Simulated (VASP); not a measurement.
Here is a VASP 6.6.1 calculation.

File INCAR:

```
SYSTEM = SiRu
  ALGO = Normal
  EDIFF = 1E-6
  ENCUT = 500
  GGA = PE
  GGA_COMPAT = .False.
  ISIF = 2
  ISMEAR = 0
  LASPH = .True.
  LCHARG = .False.
  LREAL = .False.
  LWAVE = .False.
  NBANDS = 16
  NELM = 120
  PREC = Accurate
  SIGMA = 0.05
```

Contents of KPOINTS:

```
k-points
0
Gamma
  12 12 12
  0 0 0
```

Contents of POSCAR:

```
SiRu
1.0
    2.9161240700      0.0000000000      0.0000000000
    0.0000000000      2.9161240700      0.0000000000
    0.0000000000      0.0000000000      2.9161240700
Si Ru
1 1
Direct
    0.5000000000      0.5000000000      0.5000000000
    0.0000000000      0.0000000000      0.0000000000
```

Potentials or basis: VASP PAW PBE potentials, release 64 (Si, Ru_pv).

Command:

```bash
$ cat potpaw_PBE.64/Si/POTCAR potpaw_PBE.64/Ru_pv/POTCAR > POTCAR
$ mpirun -np 1 vasp_std > vasp.out
```

(1) Predict the pressure.

(2) What does it give for the band gap on the k mesh?

## Answers

(1) 5.5 GPa.

(2) zero (bands 9 and 10 overlap by 0.86 eV).

Caveat: the cell stands under pressure.

The PBE single point behind this (2 atoms in its input) took 11 s of wall time on one MPI rank of AMD EPYC 9R45 (Zen 5). The host was shared with other jobs, which can slow a run.
